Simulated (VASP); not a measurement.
Input of a VASP 6.6.1 run:

Contents of INCAR:

```
ALGO = Normal ; EDIFF = 1E-6
ENCUT = 500 ; GGA = PE
GGA_COMPAT = False ; ISIF = 2
ISMEAR = 0 ; LASPH = True
LCHARG = False ; LREAL = False
LWAVE = False ; NBANDS = 18
NELM = 120 ; PREC = Accurate
SIGMA = 0.15
```

The input KPOINTS:

```
k-points
0
Gamma
  12 12 12
```

File POSCAR:

```
BiTe
1.0
    0.0000000000      3.2511939987      3.2511939987
    3.2511939987      0.0000000000      3.2511939987
    3.2511939987      3.2511939987      0.0000000000
Bi Te
1 1
Direct
   -0.0101789158      0.0101789158      0.0305179670
    0.5166707985      0.4833292015      0.4500183625
```

Potentials or basis: VASP PAW PBE potentials, release 64 (Bi_d, Te).

The run is started by

```console
$ cat potpaw_PBE.64/Bi_d/POTCAR potpaw_PBE.64/Te/POTCAR > POTCAR
$ mpirun -np 1 vasp_std > vasp.out
```

Problem. What does it give for the band gap on the k mesh?

Solution. Zero (an odd number of electrons rules out a gap without spin polarisation).

Problem. What does it give for the pressure?

Solution. 2.6 GPa.

Stress tensor (GPa, compression positive):
```
 4.18 -1.04  0.00
-1.04  2.10  0.00
 0.00  0.00  1.40
```

Caveat: the cell differs from its parent crystal (atoms displaced along several vibrational modes); spin-orbit coupling is left out, which moves the levels of the heavy elements; an odd number of electrons without spin polarisation forces a metal; a magnetic or distorted state may lie lower.

Time and hardware: the PBE single point behind this (2 atoms in its input) took 17 min (wall time) on one MPI rank of virtual AMD Turin. The host was shared with other jobs, which can slow a run.
